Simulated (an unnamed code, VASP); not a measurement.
# Two plane-wave programs on Ru

```xyz
2
Lattice="2.6701 0.0000 0.0000 -1.3350 2.3123 0.0000 0.0000 0.0000 4.2254" Properties=species:S:1:pos:R:3 pbc="T T T"
Ru    0.0000    1.5416    1.0564
Ru    1.3350    0.7708    3.1691
```

Alike in both runs: functional PBEsol; dispersion D3(BJ); k mesh 18 × 18 × 10; occupations gaussian, width 0.1 eV; no spin polarisation.

The unnamed code relaxed the structure, and its values are those at the end. VASP's run is a single point on that final structure, the one shown.

|  | VASP | unnamed code |
| --- | --- | --- |
| version | VASP 6.6.1 | unnamed code |
| potentials or method | VASP PAW PBE potentials, release 64 (Ru_pv) | scalar-relativistic, plane waves, PAW |
| plane-wave cutoff (eV) | 500 | 420 |
| valence electrons in the cell | 28 | 32 |

```tsv
	VASP	unnamed code	unnamed code less VASP
gap on the k mesh at the Fermi level (eV)	none	none	-
pressure (GPa)	0.0	0.0	+0.01
```

VASP's potentials were made for PBE, not for PBEsol, and the unnamed code warns of the same on its side. A gap of «none» marks a metal or a gap that the smearing closes. VASP's potentials hold 28 valence electrons a cell and the unnamed code's 32, so a difference there can come from the potentials and not from the codes.

Run times:

- unnamed code: 2.7 s of wall time on 4 threads of an AMD EPYC 9R45 (Zen 5), started by `dft run input.yaml --threads 4 --pin off --max-ram 12288MiB --backend cpu --events-out ev --progress --plain --runs-dir out`.

Each run was timed once on a shared host, so it is rough. The unnamed code's time covers its whole relaxation, of 5 steps. The unnamed code was a development build.
